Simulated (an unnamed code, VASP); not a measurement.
Two plane-wave programs on Ga2SbP3

```
Ga Sb P
1.0
     3.46678    0.00000    0.00000
     0.00000    3.46678    0.00000
     0.00000    0.00000    9.06742
Ga Sb P
2 1 3
Direct
  0.50000 0.50000 0.83841
  0.50000 0.50000 0.16159
  0.50000 0.50000 0.50000
  0.00000 0.00000 0.00000
  0.00000 0.00000 0.72263
  0.00000 0.00000 0.27737
```

Change from the starting cell: species swapped into the MgSc3Ru2 type (P4/mmm, No. 123).

Alike in both runs: functional PBE; k mesh 12 × 12 × 4; occupations gaussian, width 0.1 eV; no spin polarisation.

The unnamed code relaxed the structure, and its values are those at the end. VASP's run is a single point on that final structure, the one shown.

|  | VASP | unnamed code |
| --- | --- | --- |
| version | VASP 6.6.1 | unnamed code |
| potentials or method | VASP PAW PBE potentials, release 64 (Ga_d, Sb, P) | scalar-relativistic, plane waves, PAW |
| plane-wave cutoff (eV) | 520 | 420 |
| valence electrons in the cell | 46 | 56 |

```csv
,VASP,unnamed code,unnamed code less VASP
gap on the k mesh at the Fermi level (eV),none,none,-
pressure (GPa),-0.1,0.0,+0.05
```

A gap of «none» marks a metal or a gap that the smearing closes. VASP's potentials hold 46 valence electrons a cell and the unnamed code's 56, so a difference there can come from the potentials and not from the codes.

Neither program's run includes spin-orbit coupling.

Time and hardware:

|  | unnamed code | VASP |
| --- | --- | --- |
| wall time | 169 s | not given |
| run on | 1 thread | 1 core |
| processor | Intel Xeon Platinum 8375C (Ice Lake) | Intel Xeon 8259CL |
| launch command | `dft run input.yaml --threads 1 --pin off --max-ram 2560MiB --backend cpu --events-out ev --progress --plain --runs-dir out` | `mpirun -np 1 vasp_std > vasp.out` |

Each time is that of a single run on a host shared with other jobs, which can slow it. The unnamed code's time covers its whole relaxation, of 8 steps. The unnamed code was a development build.
